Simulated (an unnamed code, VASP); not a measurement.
**One calculation of Tl, two programs**

```
Tl
1.0
    -2.01049    2.01049    2.01049
     2.01049   -2.01049    2.01049
     2.01049    2.01049   -2.01049
Tl
1
Cartesian
  0.0000 0.0000 0.0000
```

Alike in both runs: task single point; functional r2SCAN; k mesh 13 × 13 × 13; occupations fermi-dirac, width 0.1 eV; no spin polarisation.

|  | VASP | unnamed code |
| --- | --- | --- |
| version | VASP 6.6.1 | unnamed code |
| potentials or method | VASP PAW PBE potentials, release 64 (Tl_d) | plane waves (500 eV) with PAW, scalar-relativistic |
| plane-wave cutoff (eV) | 520 | 500 |
| valence electrons in the cell | 13 | 13 |

```csv
,VASP,unnamed code,unnamed code less VASP
pressure (GPa),-2.0,-2.0,+0.03
```

VASP's potentials were made for PBE, not for r2SCAN. The functional is the same, so the differences come from potentials, cutoffs and numerics.

Spin-orbit coupling is off throughout.

Time and hardware:

|  | VASP | unnamed code |
| --- | --- | --- |
| wall time | not given | 6.6 s |
| run on | 1 core | 1 thread |
| processor | Intel Xeon 8259CL | Intel Xeon Platinum 8259CL (Skylake/Cascade Lake) |
| launch command | `mpirun -np 1 vasp_std > vasp.out` | `dft run input.yaml --threads 1 --pin off --max-ram 3584MiB --backend cpu --events-out ev --progress --plain --runs-dir out` |

Each run was timed once on a shared host, so it is rough. A run may also have computed things that aren't shown. The unnamed code was a development build. These times show the scale of the cost.
